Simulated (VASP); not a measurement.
Runs of VASP 6.6.1 on La2AsN. The structure is tetragonal, space group P4/mmm (No. 123). Conventional cell: a = 4.117 Å, b = 4.117 Å, c = 5.839 Å, α = 90.00°, β = 90.00°, γ = 90.00°. Within 3.8 Å of N (site symmetry 4/mmm) lie 6 La at 2.91 to 2.92 Å. La (site symmetry 4/mmm) has 4 As at 2.91 Å and 2 N at 2.92 Å within 3.8 Å. La (site symmetry 4/mmm) has 4 N at 2.91 Å and 2 As at 2.92 Å within 3.8 Å. Within 3.8 Å of As (site symmetry 4/mmm) lie 6 La at 2.91 to 2.92 Å. 

```csv
level,k mesh,cutoff (eV),smearing,gap on the mesh (eV),pressure (GPa)
PBE,4 × 4 × 4,600,fermi-dirac 0.02 eV,none,-0.1
PBE,4 × 4 × 4,600,methfessel-paxton 0.001 eV,none,-0.1
PBE,8 × 8 × 1,600,fermi-dirac 0.02 eV,none,5.5
r2SCAN,4 × 4 × 4,660,fermi-dirac 0.02 eV,0.03,(a)
PBE,"4 × 4 × 4, shifted",600,fermi-dirac 0.02 eV,0.69,(b)
```

Alike in all rows: task single point; potentials or basis VASP PAW PBE potentials, release 64 (N, La, As); no spin polarisation; cell as given.

**Question.** Estimate the missing entries.

**Answer.** (a) 0.0; (b) -0.3.

Caveats: some runs use coarse meshes; semilocal functionals underestimate gaps, and a narrow one can read as zero; spin-orbit coupling is left out, which moves the levels of the heavy elements; the smearing spreads over this small gap (at least some runs); the PAW data sets were made with another functional, which shifts forces and pressure a little (at least some runs); a shifted mesh leaves out Γ, where band edges can lie (at least some runs).

A k mesh can miss the band edges, and the runs leave out spin-orbit coupling on As, La.

A gap of «none» marks levels without a gap at the run's occupations.

Wall-clock times with 4 atoms in the input: PBE single point (4 runs), 36 s to 2.2 min each; r2SCAN single point, 6.8 min. They ran on one MPI rank of various AMD EPYC and Intel Xeon processors. Launch command: `mpirun -np 1 vasp_std > vasp.out`. Each time covers all that its run computed. The hosts were shared with other jobs, which can slow a run.
